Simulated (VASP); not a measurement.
Here is a VASP 6.6.1 calculation.

Contents of INCAR:

```
ALGO = Normal
EDIFF = 1E-6
ENCUT = 520
GGA = PE
ISIF = 2
ISMEAR = -1
ISPIN = 2
LASPH = True
LCHARG = False
LMAXMIX = 4
LORBIT = 11
LREAL = False
LWAVE = False
MAGMOM = 1 1 0 0.6 0
NBANDS = 40
NELM = 150
PREC = Accurate
SIGMA = 0.05
```

The input KPOINTS:

```
k-points
0
Gamma
  8 8 2
```

The input POSCAR:

```
NiMoIrPdW
1.0
    2.3233337139     -1.4036977890      0.0152324858
    2.3233337139      1.4036977890      0.0152324858
   -2.1567701980      0.0000000000     10.8040781207
Ni Mo Pd Ir W
1 1 1 1 1
Direct
    0.4982713173      0.4982713173      0.2961618687
    0.3228119425      0.3228119425      0.9119788397
    0.2452549630      0.2452549630      0.4894369672
    0.7523484320      0.7523484320      0.1095615789
    0.6813033451      0.6813033451      0.6928707455
```

Potentials or basis: VASP PAW PBE potentials, release 64 (Ni, Mo_sv, Pd, Ir, W_sv).

The run is started by

```bash
$ cat potpaw_PBE.64/Ni/POTCAR potpaw_PBE.64/Mo_sv/POTCAR potpaw_PBE.64/Pd/POTCAR potpaw_PBE.64/Ir/POTCAR potpaw_PBE.64/W_sv/POTCAR > POTCAR
$ mpirun -np 1 vasp_std > vasp.out
```

(1) What does it give for the net moment?

(2) What does it give for the largest force?

Results:

(1) 0.00 μB per cell.

(2) 0.030 eV/Å.

Caveat: the moments typed at the start vanished in this run.

Time and hardware: the PBE single point behind this (5 atoms in its input) needed 6.4 min on one MPI rank of Intel Xeon 8259CL. The host was shared with other jobs, which can slow a run.
